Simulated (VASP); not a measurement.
A run of VASP 6.6.1 is set up as follows.

File INCAR:

```
SYSTEM = PtSe2
ALGO = Normal
DIPOL = 0.5 0.5 0.402
EDIFF = 1E-6
ENCUT = 400
GGA = PE
GGA_COMPAT = .FALSE.
IDIPOL = 3
ISIF = 2
ISMEAR = 0
IVDW = 12
LASPH = .TRUE.
LCHARG = .FALSE.
LDIPOL = .TRUE.
LREAL = .FALSE.
LWAVE = .FALSE.
NBANDS = 18
NELM = 120
NELMDL = -8
PREC = Accurate
SIGMA = 0.04
```

Contents of KPOINTS:

```
k-points
0
G
  12 12 1
  0 0 0
```

File POSCAR:

```
PtSe2
1.0
    3.7069206755      0.0000000000      0.0000000000
   -1.8534603378      3.2102874748      0.0000000000
    0.0000000000      0.0000000000     22.2200000000
Se Pt
2 1
Direct
    0.3333333333      0.6666666667      0.3419301784
    0.6666666667      0.3333333333      0.4612171127
    0.0000000000      0.0000000000      0.4017408522
```

Potentials or basis: VASP PAW PBE potentials, release 64 (Se, Pt).

Run with:

```bash
$ cat potpaw_PBE.64/Se/POTCAR potpaw_PBE.64/Pt/POTCAR > POTCAR
$ mpirun -np 1 vasp_std > vasp.out
```

Predict the dispersion energy per atom.

-0.299 eV.

Estimate the band gap on the k mesh.

1.37 eV (least direct gap 1.66 eV).

What does it give for the largest force?

0.061 eV/Å.

Forces on the atoms (eV/Å):
```
Se   0.000  0.000  0.039
Se   0.000  0.000  0.022
Pt   0.000  0.000 -0.061
```

Caveat: spin-orbit coupling is left out, which moves the levels of the heavy elements.

Run time: the PBE+D3(BJ) single point behind this (3 atoms in its input) took 3.8 min of wall time on one MPI rank of Intel Xeon 8259CL. The host was shared, so the time is rough.
